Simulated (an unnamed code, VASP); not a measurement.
**BeCdS4 in VASP and in the unnamed code**

```
Be Cd S
1.0
     2.52099   -4.21187    0.00000
     2.52099    4.21187    0.00000
     0.00000    0.00000    6.44281
Be Cd S
1 1 4
Direct
  0.50000 0.50000 0.50000
  0.00000 0.00000 0.00000
  0.81691 0.55697 0.73765
  0.18309 0.44303 0.73765
  0.44303 0.18309 0.26235
  0.55697 0.81691 0.26235
```

Change from the starting cell: species swapped into the RbBH4 type (C222, No. 21).

Alike in both runs: functional PBE; k mesh 6 × 6 × 4; occupations gaussian, width 0.02 eV; no spin polarisation.

The unnamed code relaxed the structure, and its values are those at the end. VASP's run is a single point on that final structure, the one shown.

```csv
,VASP,unnamed code
version,VASP 6.6.1,unnamed code
potentials or method,"VASP PAW PBE potentials, release 64 (Be, Cd_sv_GW, S)","scalar-relativistic, plane waves, PAW"
plane-wave cutoff (eV),630,420
valence electrons in the cell,46,46
```

```csv
,VASP,unnamed code,unnamed code less VASP
gap on the k mesh at the Fermi level (eV),0.77,0.74,-0.032
least direct gap on the mesh (eV),0.96,0.93,-0.030
pressure (GPa),-0.2,0.0,+0.17
rms of the force components (eV/Å),0.048,0.003,-0.0457
```

How long it took:

|  | VASP | unnamed code |
| --- | --- | --- |
| wall time | not given | 93 s |
| run on | 1 core | 1 thread |
| processor | Intel Xeon Platinum 8488C (Sapphire Rapids) | Arm Neoverse V2 |
| launch command | `mpirun -np 1 vasp_std > vasp.out` | `dft run input.yaml --threads 1 --pin off --max-ram 2560MiB --backend cpu --events-out ev --progress --plain --runs-dir out` |

Each time is that of a single run on a host shared with other jobs, which can slow it. The unnamed code's time covers its whole relaxation, of 6 steps. The unnamed code was a development build.
